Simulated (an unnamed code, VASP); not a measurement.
# Two plane-wave programs on Ni2Pt3

```
Ni Pt
1.0
     2.66789    0.00000    0.00000
    -1.33395    2.31046    0.00000
     0.00000    0.00000   22.19304
Ni Pt
4 6
Direct
  0.33333 0.66667 0.05000
  0.33333 0.66667 0.45000
  0.66667 0.33333 0.55000
  0.66667 0.33333 0.95000
  0.33333 0.66667 0.25000
  0.33333 0.66667 0.65000
  0.33333 0.66667 0.85000
  0.66667 0.33333 0.15000
  0.66667 0.33333 0.35000
  0.66667 0.33333 0.75000
```

Alike in both runs: task single point; functional PBE; k mesh 6 × 6 × 1; occupations gaussian, width 0.1 eV; collinear spin.

|  | VASP | unnamed code |
| --- | --- | --- |
| version | VASP 6.6.1 | unnamed code |
| potentials or method | VASP PAW PBE potentials, release 64 (Ni, Pt) | scalar-relativistic, plane waves, PAW |
| plane-wave cutoff (eV) | 520 | 420 |
| valence electrons in the cell | 100 | 180 |

|  | VASP | unnamed code | unnamed code less VASP |
| --- | --- | --- | --- |
| gap on the k mesh at the Fermi level (eV) | none | none | - |
| pressure (GPa) | 13.9 | 14.2 | +0.28 |
| traceless stress, the component that is largest in VASP (GPa) | -0.23 | -0.31 | -0.088 |
| rms of the force components (eV/Å) | 0.920 | 0.930 | +0.0096 |
| net moment per atom (μB) | 0.40 | 0.40 | +0.002 |
| size of the moment on the site where the two differ most (μB) | 0.79 | 0.81 | +0.025 |

Site moments also hang on the region over which each program counts them. Atom by atom the forces differ by 0.011 eV/Å (rms over components). A gap of «none» marks a metal or a gap that the smearing closes. The functional is the same, so the differences come from potentials, cutoffs and numerics. VASP's potentials hold 100 valence electrons a cell and the unnamed code's 180, so a difference there can come from the potentials and not from the codes.

The k mesh is coarse, so the values compare programs but aren't converged. Spin-orbit coupling is off throughout.

Cost of the runs:

- unnamed code: 15 s of wall time on 4 threads of an Intel Xeon at 2.5 GHz (Skylake/Cascade Lake), started by `dft run input.yaml --threads 4 --pin off --max-ram 8192MiB --backend cpu --events-out ev --progress --plain --runs-dir out`.

Each run was timed once on a host shared with other jobs, which can slow it. A time includes anything else that the run computed. The unnamed code was a development build.
